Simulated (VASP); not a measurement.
Wanted: the native input for a VASP 6.6.1 run.

```
Task                   : relaxation of the atoms
Functional             : PBEsol
Potentials or basis    : VASP PAW PBE potentials, release 64 (Ga_d, P)
Cutoff                 : 450 eV
k mesh                 : 8 × 8 × 8
Occupations            : gaussian, width 0.02 eV
Spin                   : no spin polarisation
Dipole correction      : no
Further INCAR settings : ALGO = Normal; EDIFF = 1e-07; IBRION = 2; EDIFFG = -0.002; NSW = 60
```

The structure of GaP lies in POSCAR:

```
GaP
1.0
    0.0143641876      2.7322673286      2.7078851950
    2.7322673286      0.0143641876      2.7078851950
    2.7466315162      2.7466315162      0.0000000000
Ga P
1 1
Direct
    0.0007468819      0.0007468819     -0.0007468819
    0.2492531181      0.2492531181      0.2507468819
```

This cell differs from its parent crystal: strained cell.

The input as run:

INCAR

```
SYSTEM = GaP
  PREC = Accurate
  ENCUT = 450
  EDIFF = 1E-7
  ISMEAR = 0
  SIGMA = 0.02
  LREAL = .False.
  LASPH = .True.
  NELM = 120
  ALGO = Normal
  ISIF = 2
  LWAVE = .False.
  LCHARG = .False.
  GGA = PS
  IBRION = 2
  NSW = 60
  EDIFFG = -0.002
  GGA_COMPAT = .False.
  NELMIN = 4
```

KPOINTS

```
Automatic mesh
0
Gamma
  8 8 8
  0 0 0
```

Potentials or basis: VASP PAW PBE potentials, release 64 (Ga_d, P).

The run is started by

```bash
$ cat potpaw_PBE.64/Ga_d/POTCAR potpaw_PBE.64/P/POTCAR > POTCAR
$ mpirun -np 1 vasp_std > vasp.out
```

It gave:

```json
{"Pressure after relaxing": "-0.6 GPa", "Band gap on the k mesh": "1.41 eV (least direct gap 1.72 eV)"}
```

Caveat: the cell differs from its parent crystal (strained cell); the relaxation stopped at its first step, so nothing moved; the PAW data sets were made with another functional, which shifts forces and pressure a little.

Run time: 72 s on 1 thread of Intel Xeon 8259CL, with other jobs on the host, peak memory 0.18 GiB.
